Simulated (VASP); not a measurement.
CuO:

```
Cu O
1.0
     2.34465   -1.71340    0.00000
     2.34465    1.71340    0.00000
    -0.86055    0.00000    5.05944
Cu O
2 2
Direct
  0.00320 0.49680 0.00000
  0.49680 0.00320 0.50000
  0.57140 0.40560 0.25370
  0.40560 0.57140 0.75370
```

Base run:

```yaml
Program: VASP 6.6.1
Functional: PBEsol
Potentials_or_basis: VASP PAW PBE potentials, release 64 (Cu, O)
Cutoff: 520 eV
k_mesh: 16 × 16 × 8
Occupations: fermi-dirac, width 0.05 eV
Spin: no spin polarisation
```

Its results: pressure -2.0 GPa; largest force 0.757 eV/Å.

The run is repeated on the same cell with these changes: k mesh from 16 × 16 × 8 to 1 × 1 × 1; occupations from fermi-dirac, width 0.05 eV to gaussian, width 0.1 eV. What comes out?

Pressure -2.8 GPa; largest force 1.681 eV/Å.

Caveats: some runs use coarse meshes; the PAW data sets were made with another functional, which shifts forces and pressure a little.

Run times: of two timed runs behind this (PBEsol single point), the shorter took 4.7 s of wall time and the longer 2.9 min, on one MPI rank of Intel Xeon 6975P-C (Granite Rapids) or Intel Xeon Platinum 8488C (Sapphire Rapids). Shared hosts.
